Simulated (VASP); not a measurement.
Write the native input for VASP 6.6.1 that does the following.

```
Task                   : relaxation of cell and atoms
Functional             : PBEsol
Potentials or basis    : VASP PAW PBE potentials, release 64 (Pt, Se)
Cutoff                 : 600 eV
k mesh                 : 9 × 9 × 2
Occupations            : fermi-dirac, width 0.03 eV
Spin                   : no spin polarisation
Dipole correction      : no
Further INCAR settings : ALGO = Normal; EDIFF = 1e-07; IBRION = 2; EDIFFG = -0.01; NSW = 100; ISIF = 3
```

The structure of PtSe2 lies in POSCAR:

```
PtSe2
1.0
    2.8698829100      0.0000000000      0.0000000000
   -1.4349414600      2.4853915100      0.0000000000
    0.0000000000      0.0000000000     19.5293100100
Pt Se
2 4
Direct
    0.6666666700      0.3333333300      0.1488397700
    0.3333333300      0.6666666700      0.8511602300
    0.3333333300      0.6666666700      0.2203746100
    0.6666666700      0.3333333300      0.9227490000
    0.3333333300      0.6666666700      0.0772510000
    0.6666666700      0.3333333300      0.7796253900
```

These files were run (other wordings do the same):

INCAR

```
SYSTEM = PtSe2
  PREC = Accurate
  ENCUT = 600
  EDIFF = 1E-7
  ISMEAR = -1
  SIGMA = 0.03
  LREAL = .False.
  LASPH = .True.
  NELM = 100
  ALGO = Normal
  ISIF = 3
  LWAVE = .False.
  LCHARG = .False.
  GGA = PS
  IBRION = 2
  NSW = 100
  EDIFFG = -0.01
```

KPOINTS

```
regular mesh
0
Gamma
  9 9 2
  0 0 0
```

Potentials or basis: VASP PAW PBE potentials, release 64 (Pt, Se).

Launch:

```bash
$ cat potpaw_PBE.64/Pt/POTCAR potpaw_PBE.64/Se/POTCAR > POTCAR
$ mpirun -np 1 vasp_std > vasp.out
```

It gave:

The relaxed cell is a = 3.546 Å, b = 3.546 Å, c = 18.466 Å, α = 90.00°, β = 90.00°, γ = 120.00°. The space group after relaxing (to 0.1 Å) is P-3m1 (No. 164) and the band gap on the k mesh is zero (bands 22 and 23 overlap by 1.05 eV).

Caveat: there is no dipole correction, which matters where the two faces differ; the relaxation moved the vacuum too, so the length across it says nothing of the material; spin-orbit coupling is left out, which moves the levels of the heavy elements.

Run time: 63 min on 1 thread of Intel(R) Xeon(R) Platinum 8259CL CPU @ 2.50GHz (Skylake/Cascade Lake), with other jobs on the host, peak memory 0.37 GiB.
